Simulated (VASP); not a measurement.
# Ir12S in VASP: single point with PBE+D3(BJ)

Aim: the single point of Ir12S with PBE+D3(BJ).

Everything below comes from runs of VASP 6.6.1. Logs are shortened: lines on timing, memory, paths and dates and some standing lists are left out, and cuts for length are marked.

## Step 1: The cell of the first run

The cell holds a slab with vacuum, 13 atoms: a = 5.431 Å, b = 5.431 Å, c = 21.001 Å, α = 90.00°, β = 90.00°, γ = 90.00°.

## Step 2: Single point, PBE+D3(BJ)

Input file INCAR:

```
PREC = Accurate ; ENCUT = 520
EDIFF = 1E-7 ; ISMEAR = 0
SIGMA = 0.1 ; LREAL = F
LASPH = T ; NELM = 100
ALGO = Normal ; ISIF = 2
LWAVE = F ; LCHARG = F
LDIPOL = T ; IDIPOL = 3
DIPOL = 0.5 0.5 0.295 ; GGA = PE
IVDW = 12 ; NBANDS = 69
```

Input file KPOINTS:

```
Automatic mesh
0
Gamma
  5 5 1
```

Input file POSCAR:

```
Ir12S
1.0
    5.4309029918      0.0000000000      0.0000000000
    0.0000000000      5.4309029918      0.0000000000
    0.0000000000      0.0000000000     21.0013955423
Ir S
12 1
Direct
    0.2500000000      0.2500000000      0.1904635333
    0.2500000000      0.7500000000      0.1904635333
    0.7500000000      0.2500000000      0.1904635333
    0.7500000000      0.7500000000      0.1904635333
    0.0000000000      0.0000000000      0.2785823619
    0.0000000000      0.5000000000      0.2785823619
    0.5000000000      0.0000000000      0.2785823619
    0.5000000000      0.5000000000      0.2785823619
    0.2500000000      0.2500000000      0.3667087517
    0.2500000000      0.7500000000      0.3667087517
    0.7500000000      0.2500000000      0.3667087517
    0.7500000000      0.7500000000      0.3667087517
    0.2500000000      0.3333333333      0.4857484600
```

Potentials or basis: VASP PAW PBE potentials, release 64 (Ir, S).

On the command line:

```
> cat potpaw_PBE.64/Ir/POTCAR potpaw_PBE.64/S/POTCAR > POTCAR
> mpirun -np 1 vasp_std > vasp.out
```

OUTCAR:

```text
PREC = Accurate
   ENCUT = 520
   EDIFF = 1E-7
   ISMEAR = 0
   LREAL = F
   LASPH = T
   NELM = 100
   ISIF = 2
   GGA = PE
   IVDW = 12
 IVDW          = 12

 ion  position               nearest neighbor table
   1  0.250  0.250  0.190-   5 2.67   6 2.67   7 2.67   8 2.67   2 2.72   3 2.72   2 2.72   3 2.72

   2  0.250  0.750  0.190-   5 2.67   6 2.67   7 2.67   8 2.67   1 2.72   4 2.72   1 2.72   4 2.72

   3  0.750  0.250  0.190-   5 2.67   6 2.67   7 2.67   8 2.67   1 2.72   4 2.72   4 2.72   1 2.72
[... 15 lines left out ...]
  11  0.750  0.250  0.367-   5 2.67   6 2.67   7 2.67   8 2.67   9 2.72  12 2.72  12 2.72   9 2.72

  12  0.750  0.750  0.367-   5 2.67   6 2.67   7 2.67   8 2.67  10 2.72  11 2.72  11 2.72  10 2.72

  13  0.250  0.333  0.486-   9 2.54

  LATTYP: Found a simple tetragonal cell.
 ALAT       =     5.4309029918
 C/A-ratio  =     3.8670172481

  Lattice vectors:

 A1 = (   5.4309029918,   0.0000000000,   0.0000000000)
 A2 = (   0.0000000000,   5.4309029918,   0.0000000000)
 A3 = (   0.0000000000,   0.0000000000,  21.0013955423)

Analysis of symmetry for initial positions (statically):
=====================================================================
 Subroutine PRICEL returns:
 Original cell was already a primitive cell.

 Routine SETGRP: Setting up the symmetry group for a
 simple tetragonal supercell.

 Subroutine GETGRP returns: Found  2 space group operations
 (whereof  1 operations were pure point group operations)
 out of a pool of 16 trial point group operations.

The static configuration has the point symmetry C_1 .
 The point group associated with its full space group is C_1h.

Analysis of symmetry for dynamics (positions and initial velocities):
=====================================================================
 Subroutine PRICEL returns:
 Original cell was already a primitive cell.

 Routine SETGRP: Setting up the symmetry group for a
 simple tetragonal supercell.

 Subroutine GETGRP returns: Found  2 space group operations
 (whereof  1 operations were pure point group operations)
 out of a pool of 16 trial point group operations.

The dynamic configuration has the point symmetry C_1 .
 The point group associated with its full space group is C_1h.

 Subroutine INISYM returns: Found  2 space group operations
 (whereof  1 operations are pure point group operations),
 and found     1 'primitive' translations

----------------------------------------------------------------------------------------

                                     Primitive cell

  volume of cell :     619.4300

  direct lattice vectors                    reciprocal lattice vectors
     5.430902992  0.000000000  0.000000000     0.184131442  0.000000000  0.000000000
     0.000000000  5.430902992  0.000000000     0.000000000  0.184131442  0.000000000
     0.000000000  0.000000000 21.001395542     0.000000000  0.000000000  0.047615883

  length of vectors
     5.430902992  5.430902992 21.001395542     0.184131442  0.184131442  0.047615883

  position of ions in fractional coordinates (direct lattice)
     0.250000000  0.250000000  0.190463533
     0.250000000  0.750000000  0.190463533
     0.750000000  0.250000000  0.190463533
     0.750000000  0.750000000  0.190463533
     0.000000000  0.000000000  0.278582362
     0.000000000  0.500000000  0.278582362
     0.500000000  0.000000000  0.278582362
     0.500000000  0.500000000  0.278582362
     0.250000000  0.250000000  0.366708752
     0.250000000  0.750000000  0.366708752
     0.750000000  0.250000000  0.366708752
     0.750000000  0.750000000  0.366708752
     0.250000000  0.333333333  0.485748460

  ion indices of the primitive-cell ions
   primitive index   ion index
                 1           1
                 2           2
                 3           3
                 4           4
                 5           5
                 6           6
                 7           7
                 8           8
                 9           9
                10          10
                11          11
                12          12
                13          13

----------------------------------------------------------------------------------------

 KPOINTS: Automatic mesh

Automatic generation of k-mesh.
 Grid dimensions read from file:
 generate k-points for:    5    5    1

 Generating k-lattice:

  Cartesian coordinates                     Fractional coordinates (reciprocal lattice)
     0.036826288  0.000000000  0.000000000     0.200000000  0.000000000  0.000000000
     0.000000000  0.036826288  0.000000000     0.000000000  0.200000000  0.000000000
     0.000000000  0.000000000  0.047615883     0.000000000  0.000000000  1.000000000

  Length of vectors
     0.036826288  0.036826288  0.047615883

  Shift w.r.t. Gamma in fractional coordinates (k-lattice)
     0.000000000  0.000000000  0.000000000

 Subroutine IBZKPT returns following result:
 ===========================================

 Found      9 irreducible k-points:

 Following reciprocal coordinates:
            Coordinates               Weight
  0.000000  0.000000  0.000000      1.000000
  0.200000  0.000000  0.000000      2.000000
  0.000000  0.200000  0.000000      2.000000
  0.400000  0.000000  0.000000      2.000000
  0.000000  0.400000  0.000000      2.000000
  0.200000  0.200000  0.000000      4.000000
  0.400000  0.200000  0.000000      4.000000
 -0.200000  0.400000  0.000000      4.000000
  0.400000  0.400000  0.000000      4.000000
   k-points           NKPTS =      9   k-points in BZ     NKDIM =      9   number of bands    NBANDS=     69
   number of dos      NEDOS =    301   number of ions     NIONS =     13
   total plane-waves  NPLWV = 256000
   dimension x,y,z NGX =    40 NGY =   40 NGZ =  160
   dimension x,y,z NGXF=    80 NGYF=   80 NGZF=  320
   ions per type =              12   1
   NGX,Y,Z   is equivalent  to a cutoff of  12.24, 12.24, 12.67 a.u.
   NGXF,Y,Z  is equivalent  to a cutoff of  24.49, 24.49, 25.33 a.u.
 SYSTEM =  unknown system
   PREC   = accura    normal or accurate (medium, high low for compatibility)
   ISTART =      0    job   : 0-new  1-cont  2-samecut
   ICHARG =      2    charge: 1-file 2-atom 10-const
   ISPIN  =      1    spin polarized calculation?
   LNONCOLLINEAR =      F non collinear calculations
   LSORBIT =      F    spin-orbit coupling
   LASPH  =      T    aspherical Exc in radial PAW
   ENCUT  =  520.0 eV  38.22 Ry    6.18 a.u.  10.10 10.10 39.05*2*pi/ulx,y,z
   NELM   =    100;   NELMIN=  2; NELMDL= -5     # of ELM steps
   EDIFF  = 0.1E-06   stopping-criterion for ELM
   LREAL  =      F    real-space projection
   EDIFFG = 0.1E-05   stopping-criterion for IOM
   NSW    =      0    number of steps for IOM
   IBRION =     -1    ionic relax: 0-MD 1-quasi-New 2-CG
   NFREE  =      0    steps in history (QN), initial steepest desc. (CG)
   ISIF   =      2    stress and relaxation
   ISYM   =      2    0-nonsym 1-usesym 2-fastsym
   POTIM  = 0.5000    time-step for ionic-motion
   TEBEG  =    0.0;   TEEND  =   0.0 temperature during run
   PSTRESS=    0.0 pullay stress
   NELECT =     114.0000    total number of electrons
   NUPDOWN=      -1.0000    fix difference up-down
   EMIN   =  10.00;   EMAX   =-10.00  energy-range for DOS
   EFERMI =   0.00;   METHOD = LEGACY
   ISMEAR =     0;   SIGMA  =   0.10  broadening in eV -4-tet -1-fermi 0-gaus
   EFERMI_NEDOS =   21; number of points for ismear=-14 and -15
   IALGO  =     38    algorithm
   IMIX   =      4    mixing-type and parameters
     AMIX     =   0.40;   BMIX     =  1.00
     AMIX_MAG =   1.60;   BMIX_MAG =  1.00
  volume/ion in A,a.u.               =      47.65       321.55
  Fermi-wavevector in a.u.,A,eV,Ry     =   0.931206  1.759724 11.798215  0.867144
  Thomas-Fermi vector in A             =   2.057675
   LORBIT       =      0    0 simple, 1 ext, 2 COOP (PROOUT), +10 PAW based schemes
   GGA     = PE    functional components
   LHFCALC =     F    Hartree Fock is set to
   AEXX    =    0.0000 exact exchange contribution
   IVDW    =    12    specifies the selected vdW correction
   LEPSILON=     F    determine dielectric tensor
   LRPA    =     F    only Hartree local field effects (RPA)
 non-spin polarized calculation
 Gauss-broadening in eV      SIGMA  =   0.10
  energy-cutoff  :      520.00
  volume of cell :      619.43
 maximum number of plane-waves:     16712
   NGX = 21   NGY = 21   NGZ = 79

 dipolmoment           0.000000      0.000000     -0.053573 electrons x Angstroem

 number of electron     113.9999981 magnetization

 dipolmoment           0.000000      0.000000      0.126277 electrons x Angstroem

 Free energy of the ion-electron system (eV)
  ---------------------------------------------------
  ext. energy  EPLUGINS =         0.00000000
  ---------------------------------------------------
  free energy    TOTEN  =       -99.86355472 eV

  energy without entropy =      -99.79551261  energy(sigma->0) =      -99.82953367

 E-fermi :  -1.0091     XC(G=0):  -5.1849

 val. band max:       -1.0290842845   @ k =   0.0000   0.0000   0.0000
 cond. band min:      -1.0042512807   @ k =   0.2000   0.2000   0.0000
 fundamental gap:      0.0248330038
 Fermi energy:        -1.0091110432

 k-point     1 :       0.0000    0.0000    0.0000
  band No.  band energies     occupation
      1     -12.3292      2.00000
      2     -10.8930      2.00000
      3      -8.4302      2.00000
      4      -8.4295      2.00000
      5      -8.3685      2.00000
      6      -8.2090      2.00000
[... 637 lines left out ...]
     68      -0.0273      0.00000
     69       0.1203      0.00000

------------------------ aborting loop because EDIFF is reached ----------------------------------------

 vacuum level on the upper side and lower side of the slab       (xc-potential included)         0.277        -0.465

 Edisp (eV)   -5.72603

 E8    (eV) :    -2.7807

  FORCE on cell =-STRESS in cart. coord.  units (eV):
  Direction    XX          YY          ZZ          XY          YZ          ZX
  --------------------------------------------------------------------------------------
  -------------------------------------------------------------------------------------
  Total     -10.27179   -10.97262    -8.15739     0.00000     0.21687     0.00000
  in kB     -26.56834   -28.38108   -21.09937     0.00000     0.56095     0.00000
  external pressure =      -25.35 kB  Pullay stress =        0.00 kB

 VOLUME and BASIS-vectors are now :
 -----------------------------------------------------------------------------
  energy-cutoff  :      520.00
  volume of cell :      619.43
      direct lattice vectors                 reciprocal lattice vectors
     5.430902992  0.000000000  0.000000000     0.184131442  0.000000000  0.000000000
     0.000000000  5.430902992  0.000000000     0.000000000  0.184131442  0.000000000
     0.000000000  0.000000000 21.001395542     0.000000000  0.000000000  0.047615883

 POSITION                                       TOTAL-FORCE (eV/Angst)
 -----------------------------------------------------------------------------------
      1.35773      1.35773      4.00000         0.000000     -0.046070      0.090617
      1.35773      4.07318      4.00000         0.000000      0.030749     -0.073612
      4.07318      1.35773      4.00000         0.000000     -0.036138     -0.120570
      4.07318      4.07318      4.00000         0.000000     -0.099848     -0.234417
      0.00000      0.00000      5.85062         0.144717      0.177616      0.148804
      0.00000      2.71545      5.85062         0.178413     -0.118246     -0.071615
      2.71545      0.00000      5.85062        -0.144717      0.177616      0.148804
      2.71545      2.71545      5.85062        -0.178413     -0.118246     -0.071615
      1.35773      1.35773      7.70140         0.000000      0.286615      2.886546
      1.35773      4.07318      7.70140         0.000000     -0.221261      0.556770
      4.07318      1.35773      7.70140         0.000000     -0.036985      0.309880
      4.07318      4.07318      7.70140         0.000000      0.053935      0.019811
      1.35773      1.81030     10.20140         0.000000     -0.049737     -3.589403
 -----------------------------------------------------------------------------------
    total drift:                                0.000000     -0.000209     -0.000545

  FREE ENERGIE OF THE ION-ELECTRON SYSTEM (eV)
  ---------------------------------------------------
  free  energy   TOTEN  =      -105.5895802267 eV

  energy  without entropy=     -105.5215381178  energy(sigma->0) =     -105.55555917

 vacuum level on the upper side and lower side of the slab         4.974         4.211
```

Run time: 26 min. Hardware: 1 thread of Intel Xeon 6975P-C (Granite Rapids), shared host; peak memory 0.68 GiB.

Results:

```
Free energy                : -105.5896 eV
Largest force              : 3.590 eV/Å
Band gap on the k mesh     : zero (bands 57 and 58 overlap by 1.15 eV)
Dispersion energy per atom : -0.440 eV
```

Forces on the atoms (eV/Å):
```
Ir   0.000 -0.046  0.091
Ir   0.000  0.031 -0.074
Ir   0.000 -0.036 -0.121
Ir   0.000 -0.100 -0.234
Ir   0.145  0.178  0.149
Ir   0.178 -0.118 -0.072
Ir  -0.145  0.178  0.149
Ir  -0.178 -0.118 -0.072
Ir   0.000  0.287  2.887
Ir   0.000 -0.221  0.557
Ir   0.000 -0.037  0.310
Ir   0.000  0.054  0.020
S    0.000 -0.050 -3.589
```

Levels at points of the mesh, in eV from the Fermi level:
```csv
k point,band 53,band 54,band 55,band 56,band 57,band 58,band 59,band 60,band 61,band 62
"(0.00, 0.00, 0.00)",0.18,0.19,0.47,0.49,0.63,0.64,0.81,0.83,0.91,0.93
```

Caveat: spin-orbit coupling is left out, which moves the levels of the heavy elements.

The gap in the log of VASP goes by the Fermi energy; the results here count the filled bands.